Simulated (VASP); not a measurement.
Here is a VASP 6.6.1 calculation.

Contents of INCAR:

```
PREC = Accurate
ENCUT = 600
EDIFF = 1E-6
ISMEAR = 0
SIGMA = 0.1
LREAL = F
LASPH = T
NELM = 120
ALGO = Normal
ISIF = 2
LWAVE = F
LCHARG = F
GGA = PE
NBANDS = 19
GGA_COMPAT = F
```

File KPOINTS:

```
regular mesh
0
Gamma
  10 10 10
```

File POSCAR:

```
Si3N2
1.0
    4.0498194023      0.0000000000      0.0000000000
    0.0000000000      4.0498194023      0.0000000000
    0.0000000000      0.0000000000      4.0498194023
Si N
3 2
Direct
    0.5000000000      0.0000000000      0.0000000000
    0.0000000000      0.5000000000      0.0000000000
    0.0000000000      0.0000000000      0.5000000000
    0.0000000000      0.0000000000      0.0000000000
    0.5000000000      0.5000000000      0.5000000000
```

Potentials or basis: VASP PAW PBE potentials, release 64 (Si, N).

Command:

```bash
$ cat potpaw_PBE.64/Si/POTCAR potpaw_PBE.64/N/POTCAR > POTCAR
$ mpirun -np 1 vasp_std > vasp.out
```

Problem. What does it give for the pressure?

Solution. -0.1 GPa.

Problem. What does it give for the band gap on the k mesh?

Solution. Zero (bands 11 and 12 overlap by 0.91 eV).

Time and hardware: the PBE single point behind this (5 atoms in its input) took 40 s of wall time on one MPI rank of Intel Xeon 8481C. The host was shared with other jobs.
